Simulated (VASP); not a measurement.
# Sb2Se3 (R-3m) in VASP: single point with r2SCAN+rVV10

Aim: the single point of Sb2Se3 with r2SCAN+rVV10.

Program: VASP 6.6.1. These are calculated values, not measurements. Logs are shortened: lines on timing, memory, paths and dates and some standing lists are left out, and cuts for length are marked.

## Step 1: The cell of the first run

Symmetry: R-3m, No. 166, trigonal system. The conventional cell has a = 4.026 Å, b = 4.026 Å, c = 28.991 Å, α = 90.00°, β = 90.00°, γ = 120.00°. Sb (site symmetry 3m) has 6 Se at 2.79 to 2.99 Å within 3.7 Å. Within 3.7 Å of Se (site symmetry 3m) lie 3 Sb at 2.79 Å and 3 Se at 3.65 Å. Within 4.2 Å of Se (site symmetry -3m) lie 6 Sb at 2.99 Å and 12 Se at 4.03 to 4.14 Å.

## Step 2: Single point, r2SCAN+rVV10

POSCAR reads:

```
Sb2Se3
1.0
    2.0131844321      1.1623125738      9.6638242303
   -2.0131844321      1.1623125738      9.6638242303
    0.0000000000     -2.3246251476      9.6638242303
Sb Se
2 3
Direct
    0.3980138049      0.3980138049      0.3980138049
    0.6019861951      0.6019861951      0.6019861951
    0.2152848338      0.2152848338      0.2152848338
    0.7847151662      0.7847151662      0.7847151662
    0.0000000000      0.0000000000      0.0000000000
```

INCAR.step1 reads:

```
PREC = Accurate
ENCUT = 550
ISMEAR = -1
SIGMA = 0.02
LREAL = False
LASPH = True
NELM = 120
NBANDS = 22
GGA = PE
ALGO = Normal
EDIFF = 1E-5
LWAVE = True
LCHARG = False
GGA_COMPAT = False
KPAR = 8
```

INCAR.step2 reads:

```
PREC = Accurate
ENCUT = 550
EDIFF = 1E-6
ISMEAR = -1
SIGMA = 0.02
LREAL = False
LASPH = True
NELM = 120
ALGO = Normal
ISIF = 2
LWAVE = False
LCHARG = True
METAGGA = R2SCAN
LMIXTAU = True
LUSE_VDW = True
IVDW_NL = 2
BPARAM = 11.95
CPARAM = 0.0093
LVHAR = True
NBANDS = 22
ISTART = 1
GGA_COMPAT = False
KPAR = 8
```

KPOINTS reads:

```
regular mesh
0
Gamma
  6 6 6
```

Potentials or basis: VASP PAW PBE potentials, release 64 (Sb, Se).

Command:

```sh
cat potpaw_PBE.64/Sb/POTCAR potpaw_PBE.64/Se/POTCAR > POTCAR
cp INCAR.step1 INCAR
mpirun -np 8 vasp_std > vasp.out
cp INCAR.step2 INCAR
mpirun -np 8 vasp_std > vasp.out
```

OUTCAR:

```text
PREC = Accurate
   ENCUT = 550
   EDIFF = 1E-6
   ISMEAR = -1
   LREAL = False
   LASPH = True
   NELM = 120
   ISIF = 2
   METAGGA = R2SCAN
   IVDW_NL = 2
   BPARAM = 11.95
   ISTART = 1

 ion  position               nearest neighbor table
   1  0.398  0.398  0.398-   4 2.79   4 2.79   4 2.79   5 2.99   5 2.99   5 2.99
   2  0.602  0.602  0.602-   3 2.79   3 2.79   3 2.79   5 2.99   5 2.99   5 2.99
   3  0.215  0.215  0.215-   2 2.79   2 2.79   2 2.79
   4  0.785  0.785  0.785-   1 2.79   1 2.79   1 2.79
   5  0.000  0.000  0.000-   2 2.99   1 2.99   2 2.99   2 2.99   1 2.99   1 2.99

  LATTYP: Found a trigonal (rhomboedric) cell.
 ALAT       =     9.9394859440
 COS(alpha) =     0.9179517590

  Lattice vectors:

 A1 = (   2.0131844321,   1.1623125738,   9.6638242303)
 A2 = (  -2.0131844321,   1.1623125738,   9.6638242303)
 A3 = (   0.0000000000,  -2.3246251476,   9.6638242303)

Analysis of symmetry for initial positions (statically):
=====================================================================
 Subroutine PRICEL returns:
 Original cell was already a primitive cell.

 Routine SETGRP: Setting up the symmetry group for a
 trigonal (rhombohedral) supercell.

 Subroutine GETGRP returns: Found 12 space group operations
 (whereof 12 operations were pure point group operations)
 out of a pool of 12 trial point group operations.

The static configuration has the point symmetry D_3d.

Analysis of symmetry for dynamics (positions and initial velocities):
=====================================================================
 Subroutine PRICEL returns:
 Original cell was already a primitive cell.

 Routine SETGRP: Setting up the symmetry group for a
 trigonal (rhombohedral) supercell.

 Subroutine GETGRP returns: Found 12 space group operations
 (whereof 12 operations were pure point group operations)
 out of a pool of 12 trial point group operations.

The dynamic configuration has the point symmetry D_3d.

 Subroutine INISYM returns: Found 12 space group operations
 (whereof 12 operations are pure point group operations),
 and found     1 'primitive' translations

----------------------------------------------------------------------------------------

                                     Primitive cell

  volume of cell :     135.6772

  direct lattice vectors                    reciprocal lattice vectors
     2.013184432  1.162312574  9.663824230     0.248362739  0.143392294  0.034492901
    -2.013184432  1.162312574  9.663824230    -0.248362739  0.143392294  0.034492901
     0.000000000 -2.324625148  9.663824230     0.000000000 -0.286784589  0.034492901

  length of vectors
     9.939485944  9.939485944  9.939485944     0.288851451  0.288851451  0.288851451

  position of ions in fractional coordinates (direct lattice)
     0.398013805  0.398013805  0.398013805
     0.601986195  0.601986195  0.601986195
     0.215284834  0.215284834  0.215284834
     0.784715166  0.784715166  0.784715166
     0.000000000  0.000000000  0.000000000

  ion indices of the primitive-cell ions
   primitive index   ion index
                 1           1
                 2           2
                 3           3
                 4           4
                 5           5

----------------------------------------------------------------------------------------

 KPOINTS: regular mesh

Automatic generation of k-mesh.
 Grid dimensions read from file:
 generate k-points for:    6    6    6

 Generating k-lattice:

  Cartesian coordinates                     Fractional coordinates (reciprocal lattice)
     0.041393790  0.023898716  0.005748817     0.166666667 -0.000000000  0.000000000
    -0.041393790  0.023898716  0.005748817    -0.000000000  0.166666667  0.000000000
     0.000000000 -0.047797431  0.005748817     0.000000000  0.000000000  0.166666667

  Length of vectors
     0.048141908  0.048141908  0.048141908

  Shift w.r.t. Gamma in fractional coordinates (k-lattice)
     0.000000000  0.000000000  0.000000000

 Subroutine IBZKPT returns following result:
 ===========================================

 Found     32 irreducible k-points:

 Following reciprocal coordinates:
            Coordinates               Weight
  0.000000  0.000000  0.000000      1.000000
  0.166667 -0.000000  0.000000      6.000000
  0.333333  0.000000  0.000000      6.000000
  0.500000  0.000000 -0.000000      3.000000
  0.166667  0.166667  0.000000      6.000000
  0.333333  0.166667 -0.000000     12.000000
[... 16 lines left out ...]
  0.500000  0.500000  0.166667      6.000000
 -0.333333  0.500000  0.166667     12.000000
 [... further k-points ...]
   k-points           NKPTS =     32   k-points in BZ     NKDIM =     32   number of bands    NBANDS=     22
   number of dos      NEDOS =    301   number of ions     NIONS =      5
   total plane-waves  NPLWV = 512000
   dimension x,y,z NGX =    80 NGY =   80 NGZ =   80
   dimension x,y,z NGXF=   160 NGYF=  160 NGZF=  160
   ions per type =               2   3
   NGX,Y,Z   is equivalent  to a cutoff of  13.38, 13.38, 13.38 a.u.
   NGXF,Y,Z  is equivalent  to a cutoff of  26.76, 26.76, 26.76 a.u.
 SYSTEM =  unknown system
   PREC   = accura    normal or accurate (medium, high low for compatibility)
   ISTART =      1    job   : 0-new  1-cont  2-samecut
   ICHARG =      0    charge: 1-file 2-atom 10-const
   ISPIN  =      1    spin polarized calculation?
   LNONCOLLINEAR =      F non collinear calculations
   LSORBIT =      F    spin-orbit coupling
   LASPH  =      T    aspherical Exc in radial PAW
   ENCUT  =  550.0 eV  40.42 Ry    6.36 a.u.  19.01 19.01 19.01*2*pi/ulx,y,z
   NELM   =    120;   NELMIN=  2; NELMDL=  0     # of ELM steps
   EDIFF  = 0.1E-05   stopping-criterion for ELM
   LREAL  =      F    real-space projection
   EDIFFG = 0.1E-04   stopping-criterion for IOM
   NSW    =      0    number of steps for IOM
   IBRION =     -1    ionic relax: 0-MD 1-quasi-New 2-CG
   NFREE  =      0    steps in history (QN), initial steepest desc. (CG)
   ISIF   =      2    stress and relaxation
   ISYM   =      2    0-nonsym 1-usesym 2-fastsym
   POTIM  = 0.5000    time-step for ionic-motion
   TEBEG  =    0.0;   TEEND  =   0.0 temperature during run
   PSTRESS=    0.0 pullay stress
   NELECT =      28.0000    total number of electrons
   NUPDOWN=      -1.0000    fix difference up-down
   EMIN   =  10.00;   EMAX   =-10.00  energy-range for DOS
   EFERMI =   0.00;   METHOD = LEGACY
   ISMEAR =    -1;   SIGMA  =   0.02  broadening in eV -4-tet -1-fermi 0-gaus
   EFERMI_NEDOS =   21; number of points for ismear=-14 and -15
   IALGO  =     38    algorithm
   IMIX   =      4    mixing-type and parameters
     AMIX     =   0.40;   BMIX     =  1.00
     AMIX_MAG =   1.60;   BMIX_MAG =  1.00
  volume/ion in A,a.u.               =      27.14       183.12
  Fermi-wavevector in a.u.,A,eV,Ry     =   0.967443  1.828202 12.734310  0.935945
  Thomas-Fermi vector in A             =   2.097329
   LORBIT       =      0    0 simple, 1 ext, 2 COOP (PROOUT), +10 PAW based schemes
   METAGGA = R2SCAN    functional components
   LHFCALC =     F    Hartree Fock is set to
   AEXX    =    0.0000 exact exchange contribution
   IVDW_NL    =     2    kernel type
   BPARAM     =11.9500
   IVDW    =     0    specifies the selected vdW correction
   LEPSILON=     F    determine dielectric tensor
   LRPA    =     F    only Hartree local field effects (RPA)
 non-spin polarized calculation
  energy-cutoff  :      550.00
  volume of cell :      135.68
 maximum number of plane-waves:      4009
 NGX is ok and might be reduce to    80

 number of electron      28.0000000 magnetization

 Free energy of the ion-electron system (eV)
  ---------------------------------------------------
  ext. energy  EPLUGINS =         0.00000000
  ---------------------------------------------------
  free energy    TOTEN  =       -94.96178843 eV

  energy without entropy =      -94.96174677  energy(sigma->0) =      -94.96176760

 E-fermi :   5.1653     XC(G=0):  -9.8609

 val. band max:        5.0909584311   @ k =   0.0000   0.0000   0.0000
 cond. band min:       5.2395644906   @ k =   0.0000   0.0000   0.0000
 fundamental gap:      0.1486060595
 Fermi energy:         5.1652568454

 k-point     1 :       0.0000    0.0000    0.0000
  band No.  band energies     occupation
      1     -10.2263      2.00000
      2      -9.4787      2.00000
      3      -8.8490      2.00000
      4      -4.1503      2.00000
      5      -2.8813      2.00000
      6       2.5610      2.00000
[... 14 lines left out ...]
     21      10.7249      0.00000
     22      11.8181      0.00000

 k-point     2 :       0.1667   -0.0000    0.0000
  band No.  band energies     occupation
      1      -9.9708      2.00000
      2      -9.2744      2.00000
      3      -8.7000      2.00000
      4      -4.2083      2.00000
      5      -3.1818      2.00000
      6       1.0024      2.00000
[... 14 lines left out ...]
     21      10.0933      0.00000
     22      11.1102      0.00000

 k-point     3 :       0.3333    0.0000    0.0000
  band No.  band energies     occupation
      1      -9.2856      2.00000
      2      -8.7955      2.00000
      3      -8.4003      2.00000
      4      -4.6563      2.00000
      5      -3.9884      2.00000
      6      -0.6007      2.00000
[... 14 lines left out ...]
     21       9.5571      0.00000
     22      11.4793      0.00000
[... 476 lines left out ...]
 k-point    23 :       0.5000    0.5000    0.1667
  band No.  band energies     occupation
      1      -9.2166      2.00000
      2      -8.9442      2.00000
      3      -8.3165      2.00000
      4      -4.5760      2.00000
      5      -4.0897      2.00000
      6      -0.6672      2.00000
[... 14 lines left out ...]
     21       9.4611      0.00000
     22      11.1590      0.00000

 k-point    24 :      -0.3333    0.5000    0.1667
  band No.  band energies     occupation
      1      -8.7112      2.00000
      2      -8.5939      2.00000
      3      -8.2611      2.00000
      4      -4.9009      2.00000
      5      -4.5927      2.00000
      6      -0.7107      2.00000
[... 14 lines left out ...]
     21      10.0313      0.00000
     22      11.3457      0.00000

 [... further k-points ...]

------------------------ aborting loop because EDIFF is reached ----------------------------------------

  FORCE on cell =-STRESS in cart. coord.  units (eV):
  Direction    XX          YY          ZZ          XY          YZ          ZX
  --------------------------------------------------------------------------------------
  -------------------------------------------------------------------------------------
  Total        0.1121469      0.1121469      0.1056897      0.0000000      0.0000000      0.0000000
  in kB        1.3243149      1.3243149      1.2480630      0.0000000      0.0000000      0.0000000
  external PRESSURE =       1.2988976 kB  Pullay stress =       0.0000000 kB

 VOLUME and BASIS-vectors are now :
 -----------------------------------------------------------------------------
  energy-cutoff  :      550.00
  volume of cell :      135.68
      direct lattice vectors                 reciprocal lattice vectors
     2.013184432  1.162312574  9.663824230     0.248362739  0.143392294  0.034492901
    -2.013184432  1.162312574  9.663824230    -0.248362739  0.143392294  0.034492901
     0.000000000 -2.324625148  9.663824230     0.000000000 -0.286784589  0.034492901

 POSITION                                       TOTAL-FORCE (eV/Angst)
 -----------------------------------------------------------------------------------
      0.00000      0.00000     11.53901        -0.000000      0.000000     -0.030682
      0.00000      0.00000     17.45247        -0.000000      0.000000      0.030682
      0.00000      0.00000      6.24142        -0.000000     -0.000000     -0.026802
      0.00000      0.00000     22.75005        -0.000000     -0.000000      0.026802
      0.00000      0.00000      0.00000         0.000000     -0.000000      0.000000
 -----------------------------------------------------------------------------------
    total drift:                               -0.000000     -0.000000      0.000000

  FREE ENERGIE OF THE ION-ELECTRON SYSTEM (eV)
  ---------------------------------------------------
  free  energy   TOTEN  =       -94.9617884273 eV

  energy  without entropy=      -94.9617467740  energy(sigma->0) =      -94.96176760
```

It took 10 min on 8 MPI ranks of Intel Xeon 6975P-C (Granite Rapids), shared host; peak memory 2.9 GiB.

What came out:

```yaml
Free_energy: -94.9618 eV
Pressure: 0.1 GPa
Largest_force: 0.031 eV/Å
Band_gap_on_the_k_mesh: 0.15 eV
```

Forces on the atoms (eV/Å):
```
Sb   0.000  0.000 -0.031
Sb   0.000  0.000  0.031
Se   0.000  0.000 -0.027
Se   0.000  0.000  0.027
Se   0.000  0.000  0.000
```

Levels at points of the mesh, in eV from the valence-band top:
```
           k point  band 11  band 12  band 13  band 14  band 15  band 16  band 17  band 18
(0.00, 0.00, 0.00)    -2.31    -1.85    -1.85     0.00     0.15     0.99     0.99     2.12
(0.50, 0.00, 0.00)    -3.38    -2.60    -1.94    -0.70     0.67     1.59     2.74     2.90
(0.50, 0.50, 0.00)    -2.47    -2.36    -2.22    -1.14     1.08     1.60     2.09     3.00
(0.50, 0.50, 0.50)    -1.96    -1.96    -1.18    -0.76     0.52     1.19     1.19     2.13
```

Caveat: semilocal functionals underestimate gaps, and a narrow one can read as zero; the PAW data sets were made with another functional, which shifts forces and pressure a little; spin-orbit coupling is left out, which moves the levels of the heavy elements. A k mesh can miss the band edges.
